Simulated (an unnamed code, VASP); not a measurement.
## MoS2 in VASP and in the unnamed code

Contents of INCAR:

```
ALGO = Fast
EDIFF = 1E-6
EDIFFG = -0.01
ENCUT = 600
GGA = PE
IBRION = 2
ISIF = 3
ISMEAR = 0
LASPH = True
LCHARG = False
LREAL = False
LWAVE = False
NELM = 80
NSW = 100
PREC = Accurate
SIGMA = 0.1
```

The input KPOINTS:

```
k-points
0
Gamma
  12 12 12
```

File POSCAR:

```
MoS2
1.0
   -2.3895702474      2.3895702474      4.5625835536
    2.3895702474     -2.3895702474      4.5625835536
    2.3895702474      2.3895702474     -4.5625835536
Mo S
2 4
Direct
    0.5000000000      0.5000000000      0.0000000000
    0.2500000000      0.7500000000      0.5000000000
    0.2312536466      0.2312536466      0.0000000000
    0.9812536466      0.4812536466      0.5000000000
    0.5187463534      0.0187463534      0.5000000000
    0.7687463534      0.7687463534      0.0000000000
```

Input for the unnamed code:

```yaml
crystal:
  lattice:
    - [-2.3895702474, 2.3895702474, 4.5625835536]
    - [2.3895702474, -2.3895702474, 4.5625835536]
    - [2.3895702474, 2.3895702474, -4.5625835536]
  atoms:
    - { symbol: Mo, position: [0.5, 0.5, 0.0] }
    - { symbol: Mo, position: [0.25, 0.75, 0.5] }
    - { symbol: S, position: [0.2312536466, 0.2312536466, 0.0] }
    - { symbol: S, position: [0.9812536466, 0.4812536466, 0.5] }
    - { symbol: S, position: [0.5187463534, 0.0187463534, 0.5] }
    - { symbol: S, position: [0.7687463534, 0.7687463534, 0.0] }
basis:
  ecutwfc: 420
kpoints:
  mp_grid: { grid: [12, 12, 12] }
hamiltonian:
  xc: pbe
scf:
  occupations: { method: gaussian, width: 0.1 }
output:
  forces: true
  stress: true
  eigenvalues: true
relax:
  adjacent_minimum: "off"
  f_tol: 0.01
  max_steps: 80
  cell: { stress_tol: 0.05 }
```

Alike in both runs: task relaxation of cell and atoms; functional PBE; k mesh 12 × 12 × 12; occupations gaussian, width 0.1 eV; no spin polarisation.

|  | VASP | unnamed code |
| --- | --- | --- |
| version | VASP 6.6.1 | unnamed code |
| potentials or method | VASP PAW PBE potentials, release 64 (Mo_sv, S) | scalar-relativistic, plane waves, PAW |
| plane-wave cutoff (eV) | 600 | 420 |
| valence electrons in the cell | 52 | 52 |

The unnamed code gave:

```
gap on the k mesh at the Fermi level, each at its own relaxed structure (eV)  : none
relaxed volume (Å³/atom)                                                      : 17.49
relaxed length of the cell vector where the two differ most in proportion (Å) : 5.705
```

**Question.** What did VASP give for the same quantities?

**Answer.** gap on the k mesh at the Fermi level, each at its own relaxed structure (eV): none; relaxed volume (Å³/atom): 17.47; relaxed length of the cell vector where the two differ most in proportion (Å): 5.702.

A gap of «none» marks a metal or a gap that the smearing closes.

Time and hardware:

- unnamed code: 160 s of wall time on 1 thread of an Intel Xeon at 2.7 GHz, started by `dft run input.yaml --threads 1 --pin off --max-ram 2560MiB --backend cpu --events-out ev --progress --plain --runs-dir out`.

Each run was timed once on a shared host, so it is rough. The unnamed code's time covers its whole relaxation, of 5 steps. The unnamed code was a development build.
